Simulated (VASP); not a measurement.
Input of a VASP 6.6.1 run:

File INCAR:

```
SYSTEM = As
PREC = Accurate
ENCUT = 500
EDIFF = 1E-7
ISMEAR = -1
SIGMA = 0.1
LREAL = .False.
LASPH = .True.
NELM = 120
ALGO = Normal
ISIF = 3
LWAVE = .False.
LCHARG = .False.
IBRION = 2
NSW = 80
EDIFFG = -0.01
ISYM = 0
GGA_COMPAT = .False.
NELMIN = 4
```

File KPOINTS:

```
Automatic mesh
0
Gamma
  13 13 9
  0 0 0
```

POSCAR

```
As
1.0
   -2.6010372120      2.6010372120      1.4201663178
    2.6010372120     -2.6010372120      1.4201663178
    2.6010372120      2.6010372120     -1.4201663178
As
2
Direct
    0.0000000000      0.0000000000      0.0000000000
    0.7500000000      0.2500000000      0.5000000000
```

Potentials or basis: VASP PAW LDA potentials, release 64 (As).

Launch:

```sh
$ cat potpaw_LDA.64/As/POTCAR > POTCAR
$ mpirun -np 1 vasp_std > vasp.out
```

Q: Predict the band gap on the k mesh.

A: Zero (bands 5 and 6 overlap by 7.32 eV).

Q: Estimate the relaxed volume.

A: 19.15 Å³/atom.

Q: Estimate the space group after relaxing (to 0.1 Å).

A: I4_1/amd (No. 141).

Forces in eV/Å, atoms in the order of the input:
```
As  -0.003  0.003  0.000
As   0.003 -0.003  0.000
```

Timing: a run of the LDA cell relaxation behind this (2 atoms in its input) took 9.5 min of wall time on one MPI rank of Intel Xeon 6975P-C (Granite Rapids). The host was shared with other jobs.
